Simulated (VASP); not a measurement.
# RePO4 (Cmcm) in VASP: single point with r2SCAN

Aim: the single point of RePO4 with r2SCAN.

Everything below comes from runs of VASP 6.6.1. Logs are shortened: lines on timing, memory, paths and dates and some standing lists are left out, and cuts for length are marked.

### Step 1. The cell of the first run

The structure is orthorhombic, space group Cmcm (No. 63). Conventional cell: a = 5.010 Å, b = 7.438 Å, c = 6.566 Å, α = 90.00°, β = 90.00°, γ = 90.00°. Within 1.9 Å of P (site symmetry m2m) lie 4 O at 1.45 Å. Within 2.5 Å of Re (site symmetry 2/m) lie 6 O at 1.89 to 2.12 Å. O (site symmetry m) has 1 P at 1.45 Å within 1.9 Å. O (site symmetry m) has 1 P at 1.45 Å and 1 Re at 1.89 Å within 1.9 Å.

### Step 2. Single point, r2SCAN

The input, POSCAR:

```
RePO4
1.0
    2.5049615400      3.7191367800      0.0000000000
    2.5049615400     -3.7191367800      0.0000000000
    0.0000000000      0.0000000000     -6.5662954800
P Re O
2 2 8
Direct
    0.3580000000      0.6420000000      0.7500000000
    0.6420000000      0.3580000000      0.2500000000
    0.0000000000      0.0000000000      0.0000000000
    0.0000000000      0.0000000000      0.5000000000
    0.7060000000      0.7660000000      0.7500000000
    0.2940000000      0.2340000000      0.2500000000
    0.7660000000      0.7060000000      0.2500000000
    0.2340000000      0.2940000000      0.7500000000
    0.2460000000      0.7540000000      0.9300000000
    0.7540000000      0.2460000000      0.4300000000
    0.7540000000      0.2460000000      0.0700000000
    0.2460000000      0.7540000000      0.5700000000
```

The input, INCAR.step1:

```
  PREC = Accurate
  ENCUT = 520
  ISMEAR = -1
  SIGMA = 0.1
  LREAL = F
  LASPH = T
  NELM = 80
  NBANDS = 48
  GGA = PE
  ALGO = Normal
  EDIFF = 1E-4
  LWAVE = T
  LCHARG = F
```

The input, INCAR.step2:

```
  PREC = Accurate
  ENCUT = 520
  EDIFF = 1E-6
  ISMEAR = -1
  SIGMA = 0.1
  LREAL = F
  LASPH = T
  NELM = 80
  ALGO = Normal
  ISIF = 2
  LWAVE = F
  LCHARG = F
  METAGGA = R2SCAN
  LMIXTAU = T
  NBANDS = 48
  ISTART = 1
```

The input, KPOINTS:

```
regular mesh
0
Gamma
  7 7 5
```

Potentials or basis: VASP PAW PBE potentials, release 64 (P, Re, O).

Started as:

```sh
$ cat potpaw_PBE.64/P/POTCAR potpaw_PBE.64/Re/POTCAR potpaw_PBE.64/O/POTCAR > POTCAR
$ cp INCAR.step1 INCAR
$ mpirun -np 1 vasp_std > vasp.out
$ cp INCAR.step2 INCAR
$ mpirun -np 1 vasp_std > vasp.out
```

OUTCAR:

```text
PREC = Accurate
   ENCUT = 520
   EDIFF = 1E-6
   ISMEAR = -1
   LREAL = F
   LASPH = T
   NELM = 80
   ISIF = 2
   METAGGA = R2SCAN
   ISTART = 1

 ion  position               nearest neighbor table
   1  0.358  0.642  0.750-   9 1.45  12 1.45   5 1.45   8 1.45   3 3.13   4 3.13   3 3.18   4 3.18
                             3 3.18   4 3.18
   2  0.642  0.358  0.250-  10 1.45  11 1.45   6 1.45   7 1.45   3 3.13   4 3.13   3 3.18   4 3.18
                             3 3.18   4 3.18
   3  0.000  0.000  0.000-   9 1.89  11 1.89   7 2.12   8 2.12   5 2.12   6 2.12   1 3.13   2 3.13
                             2 3.18   1 3.18   2 3.18   1 3.18   4 3.28   4 3.28
   4  0.000  0.000  0.500-  10 1.89  12 1.89   7 2.12   8 2.12   5 2.12   6 2.12   1 3.13   2 3.13
                             2 3.18   1 3.18   2 3.18   1 3.18   3 3.28   3 3.28
   5  0.706  0.766  0.750-   1 1.45   3 2.12   4 2.12
   6  0.294  0.234  0.250-   2 1.45   3 2.12   4 2.12
   7  0.766  0.706  0.250-   2 1.45   3 2.12   4 2.12
   8  0.234  0.294  0.750-   1 1.45   3 2.12   4 2.12
   9  0.246  0.754  0.930-   1 1.45   3 1.89
  10  0.754  0.246  0.430-   2 1.45   4 1.89
  11  0.754  0.246  0.070-   2 1.45   3 1.89
  12  0.246  0.754  0.570-   1 1.45   4 1.89

  LATTYP: Found a base centered orthorhombic cell.
 ALAT       =     5.0099230800
 B/A-ratio  =     1.4847081365
 C/A-ratio  =     1.3106579433

  Lattice vectors:

 A1 = (   2.5049615400,   3.7191367800,   0.0000000000)
 A2 = (   2.5049615400,  -3.7191367800,   0.0000000000)
 A3 = (   0.0000000000,   0.0000000000,  -6.5662954800)

Analysis of symmetry for initial positions (statically):
=====================================================================
 Subroutine PRICEL returns:
 Original cell was already a primitive cell.

 Routine SETGRP: Setting up the symmetry group for a
 base centered orthorhombic supercell.

 Subroutine GETGRP returns: Found  8 space group operations
 (whereof  4 operations were pure point group operations)
 out of a pool of  8 trial point group operations.

The static configuration has the point symmetry C_2h.
 The point group associated with its full space group is D_2h.

Analysis of symmetry for dynamics (positions and initial velocities):
=====================================================================
 Subroutine PRICEL returns:
 Original cell was already a primitive cell.

 Routine SETGRP: Setting up the symmetry group for a
 base centered orthorhombic supercell.

 Subroutine GETGRP returns: Found  8 space group operations
 (whereof  4 operations were pure point group operations)
 out of a pool of  8 trial point group operations.

The dynamic configuration has the point symmetry C_2h.
 The point group associated with its full space group is D_2h.

 Subroutine INISYM returns: Found  8 space group operations
 (whereof  4 operations are pure point group operations),
 and found     1 'primitive' translations

----------------------------------------------------------------------------------------

                                     Primitive cell

  volume of cell :     122.3471

  direct lattice vectors                    reciprocal lattice vectors
     2.504961540  3.719136780  0.000000000     0.199603863  0.134439799  0.000000000
     2.504961540 -3.719136780  0.000000000     0.199603863 -0.134439799  0.000000000
     0.000000000  0.000000000 -6.566295480     0.000000000  0.000000000 -0.152292872

  length of vectors
     4.484061853  4.484061853  6.566295480     0.240656938  0.240656938  0.152292872

  position of ions in fractional coordinates (direct lattice)
     0.358000000  0.642000000  0.750000000
     0.642000000  0.358000000  0.250000000
     0.000000000  0.000000000  0.000000000
     0.000000000  0.000000000  0.500000000
     0.706000000  0.766000000  0.750000000
     0.294000000  0.234000000  0.250000000
     0.766000000  0.706000000  0.250000000
     0.234000000  0.294000000  0.750000000
     0.246000000  0.754000000  0.930000000
     0.754000000  0.246000000  0.430000000
     0.754000000  0.246000000  0.070000000
     0.246000000  0.754000000  0.570000000

  ion indices of the primitive-cell ions
   primitive index   ion index
                 1           1
                 2           2
                 3           3
                 4           4
                 5           5
                 6           6
                 7           7
                 8           8
                 9           9
                10          10
                11          11
                12          12

----------------------------------------------------------------------------------------

 KPOINTS: regular mesh

Automatic generation of k-mesh.
 Grid dimensions read from file:
 generate k-points for:    7    7    5

 Generating k-lattice:

  Cartesian coordinates                     Fractional coordinates (reciprocal lattice)
     0.028514838  0.019205686  0.000000000     0.142857143  0.000000000  0.000000000
     0.028514838 -0.019205686  0.000000000     0.000000000  0.142857143  0.000000000
     0.000000000  0.000000000 -0.030458574     0.000000000  0.000000000  0.200000000

  Length of vectors
     0.034379563  0.034379563  0.030458574

  Shift w.r.t. Gamma in fractional coordinates (k-lattice)
     0.000000000  0.000000000  0.000000000

 Subroutine IBZKPT returns following result:
 ===========================================

 Found     48 irreducible k-points:

 Following reciprocal coordinates:
            Coordinates               Weight
  0.000000  0.000000  0.000000      1.000000
  0.142857 -0.000000  0.000000      4.000000
  0.285714  0.000000  0.000000      4.000000
  0.428571  0.000000  0.000000      4.000000
  0.142857  0.142857  0.000000      2.000000
  0.285714  0.142857  0.000000      4.000000
[... 16 lines left out ...]
  0.428571  0.142857  0.200000      8.000000
 -0.428571  0.142857  0.200000      8.000000
 [... further k-points ...]
   k-points           NKPTS =     48   k-points in BZ     NKDIM =     48   number of bands    NBANDS=     48
   number of dos      NEDOS =    301   number of ions     NIONS =     12
   total plane-waves  NPLWV =  64800
   dimension x,y,z NGX =    36 NGY =   36 NGZ =   50
   dimension x,y,z NGXF=    72 NGYF=   72 NGZF=  100
   ions per type =               2   2   8
   NGX,Y,Z   is equivalent  to a cutoff of  13.35, 13.35, 12.66 a.u.
   NGXF,Y,Z  is equivalent  to a cutoff of  26.69, 26.69, 25.32 a.u.
 SYSTEM =  unknown system
   PREC   = accura    normal or accurate (medium, high low for compatibility)
   ISTART =      1    job   : 0-new  1-cont  2-samecut
   ICHARG =      0    charge: 1-file 2-atom 10-const
   ISPIN  =      1    spin polarized calculation?
   LNONCOLLINEAR =      F non collinear calculations
   LSORBIT =      F    spin-orbit coupling
   LASPH  =      T    aspherical Exc in radial PAW
   ENCUT  =  520.0 eV  38.22 Ry    6.18 a.u.   8.34  8.34 12.21*2*pi/ulx,y,z
   NELM   =     80;   NELMIN=  2; NELMDL=  0     # of ELM steps
   EDIFF  = 0.1E-05   stopping-criterion for ELM
   LREAL  =      F    real-space projection
   EDIFFG = 0.1E-04   stopping-criterion for IOM
   NSW    =      0    number of steps for IOM
   IBRION =     -1    ionic relax: 0-MD 1-quasi-New 2-CG
   NFREE  =      0    steps in history (QN), initial steepest desc. (CG)
   ISIF   =      2    stress and relaxation
   ISYM   =      2    0-nonsym 1-usesym 2-fastsym
   POTIM  = 0.5000    time-step for ionic-motion
   TEBEG  =    0.0;   TEEND  =   0.0 temperature during run
   PSTRESS=    0.0 pullay stress
   NELECT =      72.0000    total number of electrons
   NUPDOWN=      -1.0000    fix difference up-down
   EMIN   =  10.00;   EMAX   =-10.00  energy-range for DOS
   EFERMI =   0.00;   METHOD = LEGACY
   ISMEAR =    -1;   SIGMA  =   0.10  broadening in eV -4-tet -1-fermi 0-gaus
   EFERMI_NEDOS =   21; number of points for ismear=-14 and -15
   IALGO  =     38    algorithm
   IMIX   =      4    mixing-type and parameters
     AMIX     =   0.40;   BMIX     =  1.00
     AMIX_MAG =   1.60;   BMIX_MAG =  1.00
  volume/ion in A,a.u.               =      10.20        68.80
  Fermi-wavevector in a.u.,A,eV,Ry     =   1.371896  2.592507 25.607498  1.882098
  Thomas-Fermi vector in A             =   2.497552
   LORBIT       =      0    0 simple, 1 ext, 2 COOP (PROOUT), +10 PAW based schemes
   METAGGA = R2SCAN    functional components
   LHFCALC =     F    Hartree Fock is set to
   AEXX    =    0.0000 exact exchange contribution
   IVDW    =     0    specifies the selected vdW correction
   LEPSILON=     F    determine dielectric tensor
   LRPA    =     F    only Hartree local field effects (RPA)
 non-spin polarized calculation
  energy-cutoff  :      520.00
  volume of cell :      122.35
 maximum number of plane-waves:      3345
 NGX is ok and might be reduce to    36

 number of electron      72.0000001 magnetization

 Free energy of the ion-electron system (eV)
  ---------------------------------------------------
  ext. energy  EPLUGINS =         0.00000000
  ---------------------------------------------------
  free energy    TOTEN  =      -186.42870506 eV

  energy without entropy =     -186.14539250  energy(sigma->0) =     -186.28704878

 E-fermi :   7.0557     XC(G=0): -11.9813

 val. band max:        7.0497663879   @ k =   0.2857   0.1429   0.0000
 cond. band min:       7.0590607638   @ k =  -0.1429   0.1429   0.4000
 fundamental gap:      0.0092943758
 Fermi energy:         7.0556905514

 k-point     1 :       0.0000    0.0000    0.0000
  band No.  band energies     occupation
      1     -20.2224      2.00000
      2     -19.7376      2.00000
      3     -17.1408      2.00000
      4     -17.0253      2.00000
      5     -16.9582      2.00000
      6     -16.9385      2.00000
[... 40 lines left out ...]
     47      15.1710      0.00000
     48      15.7374      0.00000
[... 1171 lines left out ...]
     47      14.9918      0.00000
     48      15.1916      0.00000

 [... further k-points ...]

------------------------ aborting loop because EDIFF is reached ----------------------------------------

  FORCE on cell =-STRESS in cart. coord.  units (eV):
  Direction    XX          YY          ZZ          XY          YZ          ZX
  --------------------------------------------------------------------------------------
  -------------------------------------------------------------------------------------
  Total       29.5078849     44.9485234     27.2126554      0.0000000      0.0000000      0.0000000
  in kB      386.4159397    588.6164312    356.3591168      0.0000000      0.0000000      0.0000000
  external PRESSURE =     443.7971625 kB  Pullay stress =       0.0000000 kB

 VOLUME and BASIS-vectors are now :
 -----------------------------------------------------------------------------
  energy-cutoff  :      520.00
  volume of cell :      122.35
      direct lattice vectors                 reciprocal lattice vectors
     2.504961540  3.719136780  0.000000000     0.199603863  0.134439799  0.000000000
     2.504961540 -3.719136780  0.000000000     0.199603863 -0.134439799  0.000000000
     0.000000000  0.000000000 -6.566295480     0.000000000  0.000000000 -0.152292872

 POSITION                                       TOTAL-FORCE (eV/Angst)
 -----------------------------------------------------------------------------------
      2.50496     -1.05623     -4.92472         0.000000     -1.411779      0.000000
      2.50496      1.05623     -1.64157         0.000000      1.411779     -0.000000
      0.00000      0.00000      0.00000         0.000000      0.000000      0.000000
      0.00000      0.00000     -3.28315         0.000000      0.000000      0.000000
      3.68730     -0.22315     -4.92472         4.859664      2.983386     -0.000000
      1.32262      0.22315     -1.64157        -4.859664     -2.983386      0.000000
      3.68730      0.22315     -1.64157         4.859664     -2.983386      0.000000
      1.32262     -0.22315     -4.92472        -4.859664      2.983386     -0.000000
      2.50496     -1.88932     -6.10665         0.000000      0.353124     -3.386946
      2.50496      1.88932     -2.82351         0.000000     -0.353124     -3.386946
      2.50496      1.88932     -0.45964         0.000000     -0.353124      3.386946
      2.50496     -1.88932     -3.74279         0.000000      0.353124      3.386946
 -----------------------------------------------------------------------------------
    total drift:                               -0.000000      0.000000     -0.000000

  FREE ENERGIE OF THE ION-ELECTRON SYSTEM (eV)
  ---------------------------------------------------
  free  energy   TOTEN  =      -186.4287050623 eV

  energy  without entropy=     -186.1453925041  energy(sigma->0) =     -186.28704878
```

Wall time 7.9 min (1 thread of Intel Xeon 6975P-C (Granite Rapids), shared host); peak memory 0.41 GiB.

What came out:

| Quantity | Value |
| --- | --- |
| Free energy | -186.4287 eV |
| Pressure | 44.4 GPa |
| Largest force | 5.702 eV/Å |
| Band gap on the k mesh | zero (bands 36 and 37 overlap by 0.45 eV) |

Forces on the atoms (eV/Å):
```
P    0.000 -1.412  0.000
P    0.000  1.412  0.000
Re   0.000  0.000  0.000
Re   0.000  0.000  0.000
O    4.860  2.983  0.000
O   -4.860 -2.983  0.000
O    4.860 -2.983  0.000
O   -4.860  2.983  0.000
O    0.000  0.353 -3.387
O    0.000 -0.353 -3.387
O    0.000 -0.353  3.387
O    0.000  0.353  3.387
```

Levels at points of the mesh, in eV from the Fermi level:
```
           k point  band 33  band 34  band 35  band 36  band 37  band 38  band 39  band 40
(0.00, 0.00, 0.00)    -1.65    -0.78    -0.19     0.19     0.36     0.55     2.69     2.82
```

Caveat: the stress differs along the axes, from 36 to 59 GPa; the PAW data sets were made with another functional, which shifts forces and pressure a little; spin-orbit coupling is left out, which moves the levels of the heavy elements.
